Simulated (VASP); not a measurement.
# AlN (Imm2) in VASP: single point with LDA

Aim: the single point of AlN with LDA.

All numbers are computed with VASP 6.6.1; they aren't measurements. Logs are shortened: lines on timing, memory, paths and dates and some standing lists are left out, and cuts for length are marked.

## 1. The cell of the first run

The typed cell holds 4 atoms: a = 3.066 Å, b = 4.336 Å, c = 3.073 Å, α = 90.00°, β = 90.00°, γ = 90.00°.

## 2. Single point, LDA

INCAR reads:

```
ALGO = Normal ; EDIFF = 1E-6
ENCUT = 600 ; GGA = CA
GGA_COMPAT = F ; ISIF = 2
ISMEAR = 0 ; LASPH = T
LCHARG = F ; LREAL = F
LWAVE = F ; NBANDS = 16
NELM = 120 ; PREC = Accurate
SIGMA = 0.02
```

KPOINTS reads:

```
k-points
0
Gamma
  8 6 8
```

POSCAR reads:

```
AlN
1.0
    3.0657518730      0.0000000000      0.0000000000
    0.0000000000      4.3356278777      0.0000000000
    0.0000000000      0.0000000000      3.0729148586
Al N
2 2
Direct
    0.0000000000      0.0001680891      0.0000000000
    0.5000000000      0.5001680891      0.5000000000
    0.0000000000      0.2498319109      0.5000000000
    0.5000000000      0.7498319109      0.0000000000
```

Potentials or basis: VASP PAW LDA potentials, release 64 (Al, N).

Launch:

```
> cat potpaw_LDA.64/Al/POTCAR potpaw_LDA.64/N/POTCAR > POTCAR
> mpirun -np 1 vasp_std > vasp.out
```

OUTCAR:

```text
EDIFF = 1E-6
   ENCUT = 600
   GGA = CA
   ISIF = 2
   ISMEAR = 0
   LASPH = T
   LREAL = F
   NELM = 120
   PREC = Accurate

 ion  position               nearest neighbor table
   1  0.000  0.000  0.000-   4 1.88   4 1.88   3 1.88   3 1.88   2 3.07   2 3.07   2 3.07   2 3.07
                             2 3.07   2 3.07   2 3.07   2 3.07
   2  0.500  0.500  0.500-   3 1.88   3 1.88   4 1.88   4 1.88   1 3.07   1 3.07   1 3.07   1 3.07
                             1 3.07   1 3.07   1 3.07   1 3.07
   3  0.000  0.250  0.500-   2 1.88   2 1.88   1 1.88   1 1.88
   4  0.500  0.750  0.000-   1 1.88   1 1.88   2 1.88   2 1.88

  LATTYP: Found a simple orthorhombic cell.
 ALAT       =     3.0657518730
 B/A-ratio  =     1.0023364531
 C/A-ratio  =     1.4142135624

  Lattice vectors:

 A1 = (  -3.0657518730,   0.0000000000,   0.0000000000)
 A2 = (   0.0000000000,   0.0000000000,   3.0729148586)
 A3 = (   0.0000000000,   4.3356278777,   0.0000000000)

Analysis of symmetry for initial positions (statically):
=====================================================================
 Subroutine PRICEL returns following result:

  LATTYP: Found a body centered orthorhombic cell.
 ALAT       =     3.0657518730
 B/A-ratio  =     1.0023364531
 C/A-ratio  =     1.4142135624

  Lattice vectors:

 A1 = (   1.5328759365,   2.1678139388,   1.5364574293)
 A2 = (  -1.5328759365,   2.1678139389,  -1.5364574293)
 A3 = (  -1.5328759365,  -2.1678139388,   1.5364574293)

   2 primitive cells build up your supercell.

 Routine SETGRP: Setting up the symmetry group for a
 simple orthorhombic supercell.

 Subroutine GETGRP returns: Found  4 space group operations
 (whereof  4 operations were pure point group operations)
 out of a pool of  8 trial point group operations.

The static configuration has the point symmetry C_2v.

Analysis of symmetry for dynamics (positions and initial velocities):
=====================================================================
 Subroutine PRICEL returns following result:

  LATTYP: Found a body centered orthorhombic cell.
 ALAT       =     3.0657518730
 B/A-ratio  =     1.0023364531
 C/A-ratio  =     1.4142135624

  Lattice vectors:

 A1 = (   1.5328759365,   2.1678139388,   1.5364574293)
 A2 = (  -1.5328759365,   2.1678139389,  -1.5364574293)
 A3 = (  -1.5328759365,  -2.1678139388,   1.5364574293)

   2 primitive cells build up your supercell.

 Routine SETGRP: Setting up the symmetry group for a
 simple orthorhombic supercell.

 Subroutine GETGRP returns: Found  4 space group operations
 (whereof  4 operations were pure point group operations)
 out of a pool of  8 trial point group operations.

The dynamic configuration has the point symmetry C_2v.

 Subroutine INISYM returns: Found  4 space group operations
 (whereof  4 operations are pure point group operations),
 and found     2 'primitive' translations

----------------------------------------------------------------------------------------

                                     Primitive cell

  volume of cell :      20.4225

  direct lattice vectors                    reciprocal lattice vectors
     1.532875937  2.167813939  1.536457429     0.000000000  0.230647101  0.325423920
    -1.532875936  2.167813939 -1.536457429    -0.326184258  0.230647101  0.000000000
    -1.532875936 -2.167813939  1.536457429    -0.326184258  0.000000000  0.325423920

  length of vectors
     3.067544187  3.067544187  3.067544187     0.398871926  0.399492497  0.460756875

  position of ions in fractional coordinates (direct lattice)
     0.000168089  0.000168089  0.000000000
     0.749831911  0.249831911  0.500000000

  ion indices of the primitive-cell ions
   primitive index   ion index
                 1           1
                 2           3

----------------------------------------------------------------------------------------

 KPOINTS: k-points

Automatic generation of k-mesh.
 Grid dimensions read from file:
 generate k-points for:    8    6    8

 Generating k-lattice:

  Cartesian coordinates                     Fractional coordinates (reciprocal lattice)
     0.040773032  0.000000000  0.000000000     0.125000000  0.000000000  0.000000000
     0.000000000  0.038441183  0.000000000     0.000000000  0.166666667  0.000000000
     0.000000000  0.000000000  0.040677990     0.000000000  0.000000000  0.125000000

  Length of vectors
     0.040773032  0.038441183  0.040677990

  Shift w.r.t. Gamma in fractional coordinates (k-lattice)
     0.000000000  0.000000000  0.000000000

 Subroutine IBZKPT returns following result:
 ===========================================

 Found    100 irreducible k-points:

 Following reciprocal coordinates:
            Coordinates               Weight
  0.000000  0.000000  0.000000      1.000000
  0.125000  0.000000  0.000000      2.000000
  0.250000  0.000000  0.000000      2.000000
  0.375000  0.000000  0.000000      2.000000
  0.500000  0.000000  0.000000      1.000000
  0.000000  0.166667  0.000000      2.000000
[... 16 lines left out ...]
  0.250000  0.000000  0.125000      4.000000
  0.375000  0.000000  0.125000      4.000000
 [... further k-points ...]
   k-points           NKPTS =    100   k-points in BZ     NKDIM =    100   number of bands    NBANDS=     16
   number of dos      NEDOS =    301   number of ions     NIONS =      4
   total plane-waves  NPLWV =  24192
   dimension x,y,z NGX =    24 NGY =   36 NGZ =   28
   dimension x,y,z NGXF=    48 NGYF=   72 NGZF=   56
   ions per type =               2   2
   NGX,Y,Z   is equivalent  to a cutoff of  13.01, 13.80, 15.15 a.u.
   NGXF,Y,Z  is equivalent  to a cutoff of  26.03, 27.61, 30.30 a.u.
 SYSTEM =  unknown system
   PREC   = accura    normal or accurate (medium, high low for compatibility)
   ISTART =      0    job   : 0-new  1-cont  2-samecut
   ICHARG =      2    charge: 1-file 2-atom 10-const
   ISPIN  =      1    spin polarized calculation?
   LNONCOLLINEAR =      F non collinear calculations
   LSORBIT =      F    spin-orbit coupling
   LASPH  =      T    aspherical Exc in radial PAW
   ENCUT  =  600.0 eV  44.10 Ry    6.64 a.u.   6.12  8.66  6.14*2*pi/ulx,y,z
   NELM   =    120;   NELMIN=  2; NELMDL= -5     # of ELM steps
   EDIFF  = 0.1E-05   stopping-criterion for ELM
   LREAL  =      F    real-space projection
   EDIFFG = 0.1E-04   stopping-criterion for IOM
   NSW    =      0    number of steps for IOM
   IBRION =     -1    ionic relax: 0-MD 1-quasi-New 2-CG
   NFREE  =      0    steps in history (QN), initial steepest desc. (CG)
   ISIF   =      2    stress and relaxation
   ISYM   =      2    0-nonsym 1-usesym 2-fastsym
   POTIM  = 0.5000    time-step for ionic-motion
   TEBEG  =    0.0;   TEEND  =   0.0 temperature during run
   PSTRESS=    0.0 pullay stress
   NELECT =      16.0000    total number of electrons
   NUPDOWN=      -1.0000    fix difference up-down
   EMIN   =  10.00;   EMAX   =-10.00  energy-range for DOS
   EFERMI =   0.00;   METHOD = LEGACY
   ISMEAR =     0;   SIGMA  =   0.02  broadening in eV -4-tet -1-fermi 0-gaus
   EFERMI_NEDOS =   21; number of points for ismear=-14 and -15
   IALGO  =     38    algorithm
   IMIX   =      4    mixing-type and parameters
     AMIX     =   0.40;   BMIX     =  1.00
     AMIX_MAG =   1.60;   BMIX_MAG =  1.00
  volume/ion in A,a.u.               =      10.21        68.91
  Fermi-wavevector in a.u.,A,eV,Ry     =   1.197848  2.263604 19.522175  1.434839
  Thomas-Fermi vector in A             =   2.333752
   LORBIT       =      0    0 simple, 1 ext, 2 COOP (PROOUT), +10 PAW based schemes
   GGA     = CA    functional components
   LHFCALC =     F    Hartree Fock is set to
   AEXX    =    0.0000 exact exchange contribution
   IVDW    =     0    specifies the selected vdW correction
   LEPSILON=     F    determine dielectric tensor
   LRPA    =     F    only Hartree local field effects (RPA)
 non-spin polarized calculation
 Gauss-broadening in eV      SIGMA  =   0.02
  energy-cutoff  :      600.00
  volume of cell :       40.85
 maximum number of plane-waves:      1400
   NGX = 13   NGY = 17   NGZ = 13

 number of electron      15.9999998 magnetization

 Free energy of the ion-electron system (eV)
  ---------------------------------------------------
  ext. energy  EPLUGINS =         0.00000000
  ---------------------------------------------------
  free energy    TOTEN  =       -32.75132036 eV

  energy without entropy =      -32.75132036  energy(sigma->0) =      -32.75132036

 E-fermi :   6.0826     XC(G=0): -11.3536

 val. band max:        5.9075731515   @ k =   0.0000   0.0000   0.0000
 cond. band min:       9.1261991643   @ k =   0.0000   0.0000   0.0000
 fundamental gap:      3.2186260128
 Fermi energy:         6.0826121561

 k-point     1 :       0.0000    0.0000    0.0000
  band No.  band energies     occupation
      1      -9.0424      2.00000
      2      -6.1779      2.00000
      3       0.8892      2.00000
      4       4.0605      2.00000
      5       4.0952      2.00000
      6       5.8866      2.00000
[... 8 lines left out ...]
     15      19.9341      0.00000
     16      21.6294      0.00000

 k-point     2 :       0.1250    0.0000    0.0000
  band No.  band energies     occupation
      1      -8.8826      2.00000
      2      -6.1645      2.00000
      3       1.0646      2.00000
      4       3.3761      2.00000
      5       4.1699      2.00000
      6       5.1324      2.00000
[... 8 lines left out ...]
     15      19.6752      0.00000
     16      21.1319      0.00000

 k-point     3 :       0.2500    0.0000    0.0000
  band No.  band energies     occupation
      1      -8.4256      2.00000
      2      -6.1940      2.00000
      3       1.5590      2.00000
      4       2.1670      2.00000
      5       3.6702      2.00000
      6       4.4757      2.00000
[... 8 lines left out ...]
     15      19.0494      0.00000
     16      20.0404      0.00000

 k-point     4 :       0.3750    0.0000    0.0000
  band No.  band energies     occupation
      1      -7.7483      2.00000
      2      -6.4423      2.00000
      3       1.3719      2.00000
      4       2.3240      2.00000
      5       2.3967      2.00000
      6       4.3628      2.00000
[... 8 lines left out ...]
     15      18.3909      0.00000
     16      18.9612      0.00000

 k-point     5 :       0.5000    0.0000    0.0000
  band No.  band energies     occupation
      1      -7.0091      2.00000
      2      -7.0091      2.00000
      3       1.4680      2.00000
      4       1.4680      2.00000
      5       3.3649      2.00000
      6       3.3649      2.00000
[... 8 lines left out ...]
     15      18.3363      0.00000
     16      18.3363      0.00000

 k-point     6 :       0.0000    0.1667    0.0000
  band No.  band energies     occupation
      1      -8.9001      2.00000
      2      -6.4543      2.00000
      3       1.1929      2.00000
      4       4.1619      2.00000
      5       4.1960      2.00000
      6       5.3296      2.00000
[... 8 lines left out ...]
     15      19.4526      0.00000
     16      21.1439      0.00000
[... 267 lines left out ...]
 k-point    21 :       0.0000    0.0000    0.1250
  band No.  band energies     occupation
      1      -8.8835      2.00000
      2      -6.1660      2.00000
      3       1.0637      2.00000
      4       3.3478      2.00000
      5       4.2034      2.00000
      6       5.1149      2.00000
[... 8 lines left out ...]
     15      19.6756      0.00000
     16      21.1538      0.00000

 k-point    22 :       0.1250    0.0000    0.1250
  band No.  band energies     occupation
      1      -8.7263      2.00000
      2      -6.1475      2.00000
      3       1.2355      2.00000
      4       3.4330      2.00000
      5       3.5442      2.00000
      6       4.7805      2.00000
[... 8 lines left out ...]
     15      19.3980      0.00000
     16      19.6712      0.00000

 k-point    23 :       0.2500    0.0000    0.1250
  band No.  band energies     occupation
      1      -8.2776      2.00000
      2      -6.1598      2.00000
      3       1.7155      2.00000
      4       2.2836      2.00000
      5       3.5653      2.00000
      6       3.8520      2.00000
[... 8 lines left out ...]
     15      18.8907      0.00000
     16      19.2360      0.00000

 k-point    24 :       0.3750    0.0000    0.1250
  band No.  band energies     occupation
      1      -7.6167      2.00000
      2      -6.3759      2.00000
      3       1.4549      2.00000
      4       2.3052      2.00000
      5       2.5332      2.00000
      6       4.3736      2.00000
[... 8 lines left out ...]
     15      19.0776      0.00000
     16      19.1409      0.00000

 [... further k-points ...]
[... 5 lines left out ...]
  --------------------------------------------------------------------------------------
  -------------------------------------------------------------------------------------
  Total        0.3578477      0.2830814      0.1317357      0.0000000      0.0000000      0.0000000
  in kB       14.0368363     11.1040732      5.1674283      0.0000000      0.0000000      0.0000000
  external PRESSURE =      10.1027793 kB  Pullay stress =       0.0000000 kB

 VOLUME and BASIS-vectors are now :
 -----------------------------------------------------------------------------
  energy-cutoff  :      600.00
  volume of cell :       40.85
      direct lattice vectors                 reciprocal lattice vectors
     3.065751873  0.000000000  0.000000000     0.326184258  0.000000000  0.000000000
     0.000000000  4.335627878  0.000000000     0.000000000  0.230647101  0.000000000
     0.000000000  0.000000000  3.072914859     0.000000000  0.000000000  0.325423920

 POSITION                                       TOTAL-FORCE (eV/Angst)
 -----------------------------------------------------------------------------------
      0.00000      0.00073      0.00000         0.000000      0.000598     -0.000000
      1.53288      2.16854      1.53646         0.000000      0.000598     -0.000000
      0.00000      1.08318      1.53646         0.000000     -0.000598      0.000000
      1.53288      3.25099      0.00000         0.000000     -0.000598      0.000000
 -----------------------------------------------------------------------------------
    total drift:                                0.000000      0.000036     -0.000000

  FREE ENERGIE OF THE ION-ELECTRON SYSTEM (eV)
  ---------------------------------------------------
  free  energy   TOTEN  =       -32.7513203599 eV

  energy  without entropy=      -32.7513203599  energy(sigma->0) =      -32.75132036
```

Wall time 41 s (1 thread of Intel Xeon 8481C, shared host); peak memory 0.19 GiB.

What came out:

| Quantity | Value |
| --- | --- |
| Free energy | -32.7513 eV |
| Pressure | 1.0 GPa |
| Band gap on the k mesh | 3.22 eV |

Levels at points of the mesh, in eV from the valence-band top:
```csv
k point,band 5,band 6,band 7,band 8,band 9,band 10,band 11,band 12
"(0.00, 0.00, 0.00)",-1.81,-0.02,-0.01,0.00,3.22,4.40,8.51,12.49
"(0.50, 0.00, 0.00)",-2.54,-2.54,-0.56,-0.56,7.78,7.78,9.28,9.28
"(0.00, 0.50, 0.00)",-1.03,-1.03,-1.00,-1.00,6.00,6.00,10.19,10.19
"(0.50, 0.50, 0.00)",-0.51,-0.51,-0.49,-0.49,7.43,7.43,9.89,9.89
"(0.00, 0.00, 0.50)",-2.55,-2.55,-0.54,-0.54,7.79,7.79,9.31,9.31
"(0.50, 0.00, 0.50)",-1.82,-1.82,-1.82,-1.82,3.22,3.22,8.53,8.53
"(0.00, 0.50, 0.50)",-0.49,-0.49,-0.49,-0.49,7.45,7.45,9.89,9.89
"(0.50, 0.50, 0.50)",-3.56,-3.56,-2.79,-2.79,6.00,6.00,11.35,11.35
```

A k mesh can miss the band edges.
